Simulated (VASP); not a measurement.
Wanted: the native input for a VASP 6.6.1 run.

```yaml
Task: single point
Functional: PBE
Potentials_or_basis: VASP PAW PBE potentials, release 64 (Ta_pv, C)
Cutoff: 600 eV
k_mesh: 6 × 6 × 6
Occupations: gaussian, width 0.1 eV
Spin: no spin polarisation
Dipole_correction: no
Further_INCAR_settings: ALGO = Normal; EDIFF = 1e-06; NBANDS = 28
```

The structure of TaC2 lies in POSCAR:

```
TaC2
1.0
    0.0000000000      3.0976448359      3.0976448359
    3.0976448359      0.0000000000      3.0976448359
    3.0976448359      3.0976448359      0.0000000000
Ta C
2 4
Direct
    0.0000000000      0.0000000000      0.0000000000
    0.2500000000      0.2500000000      0.2500000000
    0.6250000000      0.6250000000      0.6250000000
    0.1250000000      0.6250000000      0.6250000000
    0.6250000000      0.6250000000      0.1250000000
    0.6250000000      0.1250000000      0.6250000000
```

The cell was generated, and may not be a known phase.

These files were run (other wordings do the same):

INCAR

```
ALGO     = Normal         # electronic algorithm
EDIFF    = 1E-6           # SCF threshold, eV
ENCUT    = 600            # plane-wave cutoff, eV
GGA      = PE             # functional
GGA_COMPAT= False        
ISIF     = 2              # what is computed and relaxed
ISMEAR   = 0              # smearing method
LASPH    = True           # aspherical terms in the spheres
LCHARG   = False          # write CHGCAR
LREAL    = False          # projectors in reciprocal space
LWAVE    = False          # write WAVECAR
NBANDS   = 28             # bands
NELM     = 120            # most SCF steps
PREC     = Accurate       # precision mode
SIGMA    = 0.1            # smearing width, eV
```

KPOINTS

```
k-points
0
Gamma
  6 6 6
```

Potentials or basis: VASP PAW PBE potentials, release 64 (Ta_pv, C).

The run is started by

```console
$ cat potpaw_PBE.64/Ta_pv/POTCAR potpaw_PBE.64/C/POTCAR > POTCAR
$ mpirun -np 1 vasp_std > vasp.out
```

It gave:

```
Pressure               : 0.4 GPa
Band gap on the k mesh : zero (bands 19 and 20 overlap by 1.82 eV)
```

Caveat: spin-orbit coupling is left out, which moves the levels of the heavy elements.

Wall time 22 s on 1 thread of Intel(R) Xeon(R) Processor (Emerald Rapids) (shared host), peak memory 0.21 GiB.
